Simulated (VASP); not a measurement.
A run of VASP 6.6.1:

INCAR

```
SYSTEM = Si4Ge2Ir
ALGO = Normal
EDIFF = 1E-7
EDIFFG = -0.01
ENCUT = 500
GGA = PE
GGA_COMPAT = .False.
IBRION = 2
ISIF = 4
ISMEAR = 0
LASPH = .True.
LCHARG = .False.
LREAL = .False.
LWAVE = .False.
NELM = 120
NELMIN = 4
NSW = 50
PREC = Accurate
SIGMA = 0.1
```

The input KPOINTS:

```
k-points
0
Gamma
  8 8 4
  0 0 0
```

File POSCAR:

```
Si4Ge2Ir
1.0
    3.9593117679      0.0000000000      0.0000000000
    0.0000000000      3.9593117679      0.0000000000
    0.0000000000      0.0000000000      7.7879767459
Si Ge Ir
4 2 1
Direct
    0.0000000000      0.5000000000      0.8235138260
    0.5000000000      0.0000000000      0.8235138260
    0.0000000000      0.5000000000      0.1764861740
    0.5000000000      0.0000000000      0.1764861740
    0.0000000000      0.0000000000      0.6476623102
    0.0000000000      0.0000000000      0.3523376898
    0.5000000000      0.5000000000      0.0000000000
```

Potentials or basis: VASP PAW PBE potentials, release 64 (Si, Ge_d, Ir).

Command:

```bash
$ cat potpaw_PBE.64/Si/POTCAR potpaw_PBE.64/Ge_d/POTCAR potpaw_PBE.64/Ir/POTCAR > POTCAR
$ mpirun -np 1 vasp_std > vasp.out
```

Hardware: 1 thread of Oxide Virtual Turin-like Processor, on a shared host.

Question: How long does it take, and how much memory?

Answer: Run time: 12 min on 1 thread of Oxide Virtual Turin-like Processor, on a shared host, peak memory 0.3 GiB. Counts: scf iterations 50, k points 45, ion steps 6.
